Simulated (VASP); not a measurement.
# KI (Fm-3m) in VASP: further runs

The runs below take KI through single point, with r2SCAN.

Program: VASP 6.6.1. These are calculated values, not measurements. Logs are shortened: lines on timing, memory, paths and dates and some standing lists are left out, and cuts for length are marked.

### 1 The cell of the first run

Symmetry: Fm-3m, No. 225, cubic system. The conventional cell has a = 6.815 Å, b = 6.815 Å, c = 6.815 Å, α = 90.00°, β = 90.00°, γ = 90.00°. K (site symmetry m-3m) has 6 I at 3.41 Å within 4.5 Å. Within 4.5 Å of I (site symmetry m-3m) lie 6 K at 3.41 Å.

### 2 Single point, r2SCAN

POSCAR reads:

```
KI
1.0
    3.4075900414      3.4075900414      0.0000000000
   -3.4075900414      3.4075900414      0.0000000000
    0.0000000000      3.4075900414      3.4075900414
K I
1 1
Direct
    0.0000000000      0.0000000000      0.0000000000
    0.5000000000      0.5000000000      0.0000000000
```

INCAR.step1 reads:

```
SYSTEM = KI
  PREC = Accurate
  ENCUT = 520
  ISMEAR = 0
  SIGMA = 0.01
  LREAL = .False.
  LASPH = .True.
  NELM = 80
  NBANDS = 15
  GGA = PE
  ALGO = Normal
  EDIFF = 1E-4
  LWAVE = .True.
  LCHARG = .False.
```

INCAR.step2 reads:

```
SYSTEM = KI
  PREC = Accurate
  ENCUT = 520
  EDIFF = 1E-6
  ISMEAR = 0
  SIGMA = 0.01
  LREAL = .False.
  LASPH = .True.
  NELM = 80
  ALGO = Normal
  ISIF = 2
  LWAVE = .False.
  LCHARG = .False.
  METAGGA = R2SCAN
  LMIXTAU = .True.
  NBANDS = 15
  ISTART = 1
```

KPOINTS reads:

```
regular mesh
0
Gamma
  6 6 6
  0 0 0
```

Potentials or basis: VASP PAW PBE potentials, release 64 (K_sv, I).

Launch:

```
$ cat potpaw_PBE.64/K_sv/POTCAR potpaw_PBE.64/I/POTCAR > POTCAR
$ cp INCAR.step1 INCAR
$ mpirun -np 1 vasp_std > vasp.out
$ cp INCAR.step2 INCAR
$ mpirun -np 1 vasp_std > vasp.out
```

OUTCAR:

```text
SYSTEM = KI
   PREC = Accurate
   ENCUT = 520
   EDIFF = 1E-6
   ISMEAR = 0
   LREAL = .False.
   LASPH = .True.
   NELM = 80
   ISIF = 2
   METAGGA = R2SCAN
   ISTART = 1

 ion  position               nearest neighbor table
   1  0.000  0.000  0.000-   2 3.41   2 3.41   2 3.41   2 3.41   2 3.41   2 3.41
   2  0.500  0.500  0.000-   1 3.41   1 3.41   1 3.41   1 3.41   1 3.41   1 3.41

  LATTYP: Found a face centered cubic cell.
 ALAT       =     6.8151800828

  Lattice vectors:

 A1 = (   0.0000000000,   3.4075900414,   3.4075900414)
 A2 = (   3.4075900414,   0.0000000000,   3.4075900414)
 A3 = (   3.4075900414,   3.4075900414,   0.0000000000)

Analysis of symmetry for initial positions (statically):
=====================================================================
 Subroutine PRICEL returns:
 Original cell was already a primitive cell.

 Routine SETGRP: Setting up the symmetry group for a
 face centered cubic supercell.

 Subroutine GETGRP returns: Found 48 space group operations
 (whereof 48 operations were pure point group operations)
 out of a pool of 48 trial point group operations.

The static configuration has the point symmetry O_h .

Analysis of symmetry for dynamics (positions and initial velocities):
=====================================================================
 Subroutine PRICEL returns:
 Original cell was already a primitive cell.

 Routine SETGRP: Setting up the symmetry group for a
 face centered cubic supercell.

 Subroutine GETGRP returns: Found 48 space group operations
 (whereof 48 operations were pure point group operations)
 out of a pool of 48 trial point group operations.

The dynamic configuration has the point symmetry O_h .

 Subroutine INISYM returns: Found 48 space group operations
 (whereof 48 operations are pure point group operations),
 and found     1 'primitive' translations

----------------------------------------------------------------------------------------

                                     Primitive cell

  volume of cell :      79.1356

  direct lattice vectors                    reciprocal lattice vectors
     3.407590041  3.407590041  0.000000000     0.146731266  0.146731266 -0.146731266
    -3.407590041  3.407590041  0.000000000    -0.146731266  0.146731266 -0.146731266
     0.000000000  3.407590041  3.407590041     0.000000000  0.000000000  0.293462532

  length of vectors
     4.819060052  4.819060052  4.819060052     0.254146007  0.254146007  0.293462532

  position of ions in fractional coordinates (direct lattice)
     0.000000000  0.000000000  0.000000000
     0.500000000  0.500000000  0.000000000

  ion indices of the primitive-cell ions
   primitive index   ion index
                 1           1
                 2           2

----------------------------------------------------------------------------------------

 KPOINTS: regular mesh

Automatic generation of k-mesh.
 Grid dimensions read from file:
 generate k-points for:    6    6    6

 Generating k-lattice:

  Cartesian coordinates                     Fractional coordinates (reciprocal lattice)
     0.024455211  0.024455211 -0.024455211     0.166666667  0.000000000  0.000000000
    -0.024455211  0.024455211 -0.024455211     0.000000000  0.166666667  0.000000000
     0.000000000  0.000000000  0.048910422     0.000000000  0.000000000  0.166666667

  Length of vectors
     0.042357668  0.042357668  0.048910422

  Shift w.r.t. Gamma in fractional coordinates (k-lattice)
     0.000000000  0.000000000  0.000000000

 Subroutine IBZKPT returns following result:
 ===========================================

 Found     16 irreducible k-points:

 Following reciprocal coordinates:
            Coordinates               Weight
  0.000000  0.000000  0.000000      1.000000
  0.166667  0.000000  0.000000      8.000000
  0.333333  0.000000  0.000000      8.000000
  0.500000  0.000000  0.000000      4.000000
  0.166667  0.166667  0.000000     12.000000
  0.333333  0.166667  0.000000     24.000000
[... 8 lines left out ...]
  0.500000  0.333333  0.166667     24.000000
  0.500000  0.500000  0.166667     12.000000
   k-points           NKPTS =     16   k-points in BZ     NKDIM =     16   number of bands    NBANDS=     15
   number of dos      NEDOS =    301   number of ions     NIONS =      2
   total plane-waves  NPLWV =  46656
   dimension x,y,z NGX =    36 NGY =   36 NGZ =   36
   dimension x,y,z NGXF=    72 NGYF=   72 NGZF=   72
   ions per type =               1   1
   NGX,Y,Z   is equivalent  to a cutoff of  12.42, 12.42, 12.42 a.u.
   NGXF,Y,Z  is equivalent  to a cutoff of  24.84, 24.84, 24.84 a.u.
 SYSTEM =  KI
   PREC   = accura    normal or accurate (medium, high low for compatibility)
   ISTART =      1    job   : 0-new  1-cont  2-samecut
   ICHARG =      0    charge: 1-file 2-atom 10-const
   ISPIN  =      1    spin polarized calculation?
   LNONCOLLINEAR =      F non collinear calculations
   LSORBIT =      F    spin-orbit coupling
   LASPH  =      T    aspherical Exc in radial PAW
   ENCUT  =  520.0 eV  38.22 Ry    6.18 a.u.   8.96  8.96  8.96*2*pi/ulx,y,z
   NELM   =     80;   NELMIN=  2; NELMDL=  0     # of ELM steps
   EDIFF  = 0.1E-05   stopping-criterion for ELM
   LREAL  =      F    real-space projection
   EDIFFG = 0.1E-04   stopping-criterion for IOM
   NSW    =      0    number of steps for IOM
   IBRION =     -1    ionic relax: 0-MD 1-quasi-New 2-CG
   NFREE  =      0    steps in history (QN), initial steepest desc. (CG)
   ISIF   =      2    stress and relaxation
   ISYM   =      2    0-nonsym 1-usesym 2-fastsym
   POTIM  = 0.5000    time-step for ionic-motion
   TEBEG  =    0.0;   TEEND  =   0.0 temperature during run
   PSTRESS=    0.0 pullay stress
   NELECT =      16.0000    total number of electrons
   NUPDOWN=      -1.0000    fix difference up-down
   EMIN   =  10.00;   EMAX   =-10.00  energy-range for DOS
   EFERMI =   0.00;   METHOD = LEGACY
   ISMEAR =     0;   SIGMA  =   0.01  broadening in eV -4-tet -1-fermi 0-gaus
   EFERMI_NEDOS =   21; number of points for ismear=-14 and -15
   IALGO  =     38    algorithm
   IMIX   =      4    mixing-type and parameters
     AMIX     =   0.40;   BMIX     =  1.00
     AMIX_MAG =   1.60;   BMIX_MAG =  1.00
  volume/ion in A,a.u.               =      39.57       267.02
  Fermi-wavevector in a.u.,A,eV,Ry     =   0.960854  1.815751 12.561453  0.923241
  Thomas-Fermi vector in A             =   2.090175
   LORBIT       =      0    0 simple, 1 ext, 2 COOP (PROOUT), +10 PAW based schemes
   METAGGA = R2SCAN    functional components
   LHFCALC =     F    Hartree Fock is set to
   AEXX    =    0.0000 exact exchange contribution
   IVDW    =     0    specifies the selected vdW correction
   LEPSILON=     F    determine dielectric tensor
   LRPA    =     F    only Hartree local field effects (RPA)
 non-spin polarized calculation
 Gauss-broadening in eV      SIGMA  =   0.01
  energy-cutoff  :      520.00
  volume of cell :       79.14
 maximum number of plane-waves:      2158
   NGX = 17   NGY = 17   NGZ = 17

 number of electron      16.0000003 magnetization

 Free energy of the ion-electron system (eV)
  ---------------------------------------------------
  ext. energy  EPLUGINS =         0.00000000
  ---------------------------------------------------
  free energy    TOTEN  =       -33.92681158 eV

  energy without entropy =      -33.92681158  energy(sigma->0) =      -33.92681158

 E-fermi :  -0.0696     XC(G=0):  -7.9783

 val. band max:       -0.1453791151   @ k =   0.0000   0.0000   0.0000
 cond. band min:       4.7660070501   @ k =   0.0000   0.0000   0.0000
 fundamental gap:      4.9113861652
 Fermi energy:        -0.0696328827

 k-point     1 :       0.0000    0.0000    0.0000
  band No.  band energies     occupation
      1     -29.6389      2.00000
      2     -12.3703      2.00000
      3     -12.3703      2.00000
      4     -12.3703      2.00000
      5     -11.1459      2.00000
      6      -0.1454      2.00000
      7      -0.1454      2.00000
      8      -0.1454      2.00000
      9       4.7660      0.00000
     10       6.8257      0.00000
     11       6.8257      0.00000
     12       6.8257      0.00000
     13       7.7515      0.00000
     14       7.7515      0.00000
     15      10.2548      0.00000

 k-point     2 :       0.1667    0.0000    0.0000
  band No.  band energies     occupation
      1     -29.6380      2.00000
      2     -12.4537      2.00000
      3     -12.3708      2.00000
      4     -12.3708      2.00000
      5     -11.0144      2.00000
      6      -0.6407      2.00000
      7      -0.2647      2.00000
      8      -0.2647      2.00000
      9       5.4210      0.00000
     10       6.7793      0.00000
     11       7.1646      0.00000
     12       7.1646      0.00000
     13       8.1462      0.00000
     14       8.1462      0.00000
     15      11.2940      0.00000

 k-point     3 :       0.3333    0.0000    0.0000
  band No.  band energies     occupation
      1     -29.6361      2.00000
      2     -12.5873      2.00000
      3     -12.3719      2.00000
      4     -12.3719      2.00000
      5     -10.7800      2.00000
      6      -1.4119      2.00000
      7      -0.4831      2.00000
      8      -0.4831      2.00000
      9       5.9017      0.00000
     10       7.8064      0.00000
     11       8.0047      0.00000
     12       8.0047      0.00000
     13       9.1604      0.00000
     14       9.1604      0.00000
     15      10.8377      0.00000

 k-point     4 :       0.5000    0.0000    0.0000
  band No.  band energies     occupation
      1     -29.6351      2.00000
      2     -12.6435      2.00000
      3     -12.3724      2.00000
      4     -12.3724      2.00000
      5     -10.6710      2.00000
      6      -1.7365      2.00000
      7      -0.5840      2.00000
      8      -0.5840      2.00000
      9       5.9884      0.00000
     10       8.4768      0.00000
     11       8.8374      0.00000
     12       8.8374      0.00000
     13       9.4403      0.00000
     14       9.4403      0.00000
     15      10.8547      0.00000
[... 163 lines left out ...]
 k-point    14 :       0.3333    0.3333    0.1667
  band No.  band energies     occupation
      1     -29.6349      2.00000
      2     -12.5318      2.00000
      3     -12.4016      2.00000
      4     -12.3840      2.00000
      5     -10.8064      2.00000
      6      -1.3422      2.00000
      7      -0.7170      2.00000
      8      -0.6206      2.00000
      9       6.1469      0.00000
     10       7.1626      0.00000
     11       7.9443      0.00000
     12       9.1980      0.00000
     13       9.2041      0.00000
     14       9.6411      0.00000
     15      11.0576      0.00000

 k-point    15 :       0.5000    0.3333    0.1667
  band No.  band energies     occupation
      1     -29.6342      2.00000
      2     -12.5290      2.00000
      3     -12.4086      2.00000
      4     -12.3934      2.00000
      5     -10.7822      2.00000
      6      -1.3128      2.00000
      7      -0.9262      2.00000
      8      -0.7002      2.00000
      9       6.7119      0.00000
     10       7.0435      0.00000
     11       7.9483      0.00000
     12       9.1787      0.00000
     13       9.6666      0.00000
     14      10.0110      0.00000
     15      10.8675      0.00000

 k-point    16 :       0.5000    0.5000    0.1667
  band No.  band energies     occupation
      1     -29.6339      2.00000
      2     -12.4516      2.00000
      3     -12.4315      2.00000
      4     -12.4099      2.00000
      5     -10.8496      2.00000
      6      -1.1959      2.00000
      7      -0.8269      2.00000
      8      -0.8112      2.00000
      9       5.8984      0.00000
     10       7.2763      0.00000
     11       8.0040      0.00000
     12       9.2982      0.00000
     13       9.4235      0.00000
     14      10.4744      0.00000
     15      11.1238      0.00000

------------------------ aborting loop because EDIFF is reached ----------------------------------------

  FORCE on cell =-STRESS in cart. coord.  units (eV):
  Direction    XX          YY          ZZ          XY          YZ          ZX
  --------------------------------------------------------------------------------------
  -------------------------------------------------------------------------------------
  Total        0.9914531      0.9914531      0.9914531     -0.0000000     -0.0000000     -0.0000000
  in kB       20.0729292     20.0729292     20.0729292     -0.0000000     -0.0000000     -0.0000000
  external PRESSURE =      20.0729292 kB  Pullay stress =       0.0000000 kB

 VOLUME and BASIS-vectors are now :
 -----------------------------------------------------------------------------
  energy-cutoff  :      520.00
  volume of cell :       79.14
      direct lattice vectors                 reciprocal lattice vectors
     3.407590041  3.407590041  0.000000000     0.146731266  0.146731266 -0.146731266
    -3.407590041  3.407590041  0.000000000    -0.146731266  0.146731266 -0.146731266
     0.000000000  3.407590041  3.407590041     0.000000000  0.000000000  0.293462532

 POSITION                                       TOTAL-FORCE (eV/Angst)
 -----------------------------------------------------------------------------------
      0.00000      0.00000      0.00000        -0.000000     -0.000000      0.000000
      0.00000      3.40759      0.00000         0.000000      0.000000      0.000000
 -----------------------------------------------------------------------------------
    total drift:                               -0.000000      0.000000     -0.000000

  FREE ENERGIE OF THE ION-ELECTRON SYSTEM (eV)
  ---------------------------------------------------
  free  energy   TOTEN  =       -33.9268115837 eV

  energy  without entropy=      -33.9268115837  energy(sigma->0) =      -33.92681158
```

Wall time 40 s (1 thread of Intel Xeon 8481C, shared host); peak memory 0.22 GiB.

Results:

```yaml
Free_energy: -33.9268 eV
Pressure: 2.0 GPa
Band_gap_on_the_k_mesh: 4.91 eV
```

Caveat: the PAW data sets were made with another functional, which shifts forces and pressure a little; spin-orbit coupling is left out, which moves the levels of the heavy elements. A k mesh can miss the band edges.

### 3 Single point, r2SCAN

This run uses another cell than the first one, of 29.13 Å³/atom.

POSCAR reads:

```
KI
1.0
    3.0768090979      3.0768090979      0.0000000000
   -3.0768090979      3.0768090979      0.0000000000
    0.0000000000      3.0768090979      3.0768090979
K I
1 1
Direct
    0.0000000000      0.0000000000      0.0000000000
    0.5000000000      0.5000000000      0.0000000000
```

INCAR.step1 reads:

```
ALGO = Normal
EDIFF = 1E-4
ENCUT = 520
GGA = PE
ISMEAR = 0
LASPH = T
LCHARG = F
LREAL = F
LWAVE = T
NBANDS = 15
NELM = 60
PREC = Accurate
SIGMA = 0.01
```

INCAR.step2 reads:

```
ALGO = Normal
EDIFF = 1E-6
ENCUT = 520
ISIF = 2
ISMEAR = 0
ISTART = 1
LASPH = T
LCHARG = F
LMIXTAU = T
LREAL = F
LWAVE = F
METAGGA = R2SCAN
NBANDS = 15
NELM = 60
PREC = Accurate
SIGMA = 0.01
```

KPOINTS reads:

```
k-points
0
Gamma
  6 6 6
```

Potentials or basis: VASP PAW PBE potentials, release 64 (K_sv, I).

Launch:

```
$ cat potpaw_PBE.64/K_sv/POTCAR potpaw_PBE.64/I/POTCAR > POTCAR
$ cp INCAR.step1 INCAR
$ mpirun -np 1 vasp_std > vasp.out
$ cp INCAR.step2 INCAR
$ mpirun -np 1 vasp_std > vasp.out
```

OUTCAR:

```text
EDIFF = 1E-6
   ENCUT = 520
   ISIF = 2
   ISMEAR = 0
   ISTART = 1
   LASPH = T
   LREAL = F
   METAGGA = R2SCAN
   NELM = 60
   PREC = Accurate

 ion  position               nearest neighbor table
   1  0.000  0.000  0.000-   2 3.08   2 3.08   2 3.08   2 3.08   2 3.08   2 3.08
   2  0.500  0.500  0.000-   1 3.08   1 3.08   1 3.08   1 3.08   1 3.08   1 3.08

  LATTYP: Found a face centered cubic cell.
 ALAT       =     6.1536181958

  Lattice vectors:

[... 464 lines left out ...]
------------------------ aborting loop because EDIFF is reached ----------------------------------------

  FORCE on cell =-STRESS in cart. coord.  units (eV):
  Direction    XX          YY          ZZ          XY          YZ          ZX
  --------------------------------------------------------------------------------------
  -------------------------------------------------------------------------------------
  Total        5.4981230      5.4981230      5.4981230      0.0000000      0.0000000     -0.0000000
  in kB      151.2144824    151.2144824    151.2144824      0.0000000      0.0000000     -0.0000000
  external PRESSURE =     151.2144824 kB  Pullay stress =       0.0000000 kB

 VOLUME and BASIS-vectors are now :
 -----------------------------------------------------------------------------
  energy-cutoff  :      520.00
  volume of cell :       58.25
      direct lattice vectors                 reciprocal lattice vectors
     3.076809098  3.076809098  0.000000000     0.162506020  0.162506020 -0.162506020
    -3.076809098  3.076809098  0.000000000    -0.162506020  0.162506020 -0.162506020
     0.000000000  3.076809098  3.076809098     0.000000000  0.000000000  0.325012039

 POSITION                                       TOTAL-FORCE (eV/Angst)
 -----------------------------------------------------------------------------------
      0.00000      0.00000      0.00000        -0.000000      0.000000      0.000000
      0.00000      3.07681      0.00000         0.000000     -0.000000      0.000000
 -----------------------------------------------------------------------------------
    total drift:                                0.000000     -0.000000     -0.000000

  FREE ENERGIE OF THE ION-ELECTRON SYSTEM (eV)
  ---------------------------------------------------
  free  energy   TOTEN  =       -33.0124893052 eV

  energy  without entropy=      -33.0124893052  energy(sigma->0) =      -33.01248931
```

OUTCAR.step1:

```text
EDIFF = 1E-4
   ENCUT = 520
   GGA = PE
   ISMEAR = 0
   LASPH = T
[... 497 lines left out ...]
 -----------------------------------------------------------------------------------
      0.00000      0.00000      0.00000         0.000000     -0.000000      0.000000
      0.00000      3.07681      0.00000        -0.000000      0.000000      0.000000
 -----------------------------------------------------------------------------------
    total drift:                                0.000000     -0.000000     -0.000000

  FREE ENERGIE OF THE ION-ELECTRON SYSTEM (eV)
  ---------------------------------------------------
  free  energy   TOTEN  =        -4.5175042483 eV

  energy  without entropy=       -4.5175042483  energy(sigma->0) =       -4.51750425
```

OSZICAR.step1:

```text
N       E                     dE             d eps       ncg     rms          rms(c)
DAV:   1     0.923310162224E+02    0.92331E+02   -0.67838E+03   480   0.948E+02
DAV:   2     0.136278602594E+00   -0.92195E+02   -0.86561E+02   620   0.233E+02
DAV:   3    -0.438123942973E+01   -0.45175E+01   -0.45001E+01   629   0.435E+01
DAV:   4    -0.457395249015E+01   -0.19271E+00   -0.19262E+00   707   0.844E+00
DAV:   5    -0.457770998083E+01   -0.37575E-02   -0.37574E-02   692   0.955E-01    0.797E+00
DAV:   6    -0.451895939624E+01    0.58751E-01   -0.64526E-02   557   0.165E+00    0.528E+00
DAV:   7    -0.451828359802E+01    0.67580E-03   -0.11112E-01   613   0.198E+00    0.623E-01
DAV:   8    -0.451716561681E+01    0.11180E-02   -0.16976E-02   536   0.997E-01    0.167E-01
DAV:   9    -0.451736738610E+01   -0.20177E-03   -0.74865E-04   614   0.180E-01    0.973E-02
DAV:  10    -0.451749947638E+01   -0.13209E-03   -0.16874E-04   584   0.892E-02    0.487E-02
DAV:  11    -0.451750424828E+01   -0.47719E-05   -0.17025E-05   331   0.387E-02
   1 F= -.45175042E+01 E0= -.45175042E+01  d E =-.662451E-83
```

Wall time 36 s (1 thread of Intel Xeon Platinum 8375C at 2.90GHz (Ice Lake), shared host); peak memory 0.18 GiB.

Results:

```
Free energy            : -33.0125 eV
Pressure               : 15.1 GPa
Band gap on the k mesh : 4.21 eV (least direct gap 4.86 eV)
```

Caveat: the cell stands under pressure; the PAW data sets were made with another functional, which shifts forces and pressure a little; spin-orbit coupling is left out, which moves the levels of the heavy elements.
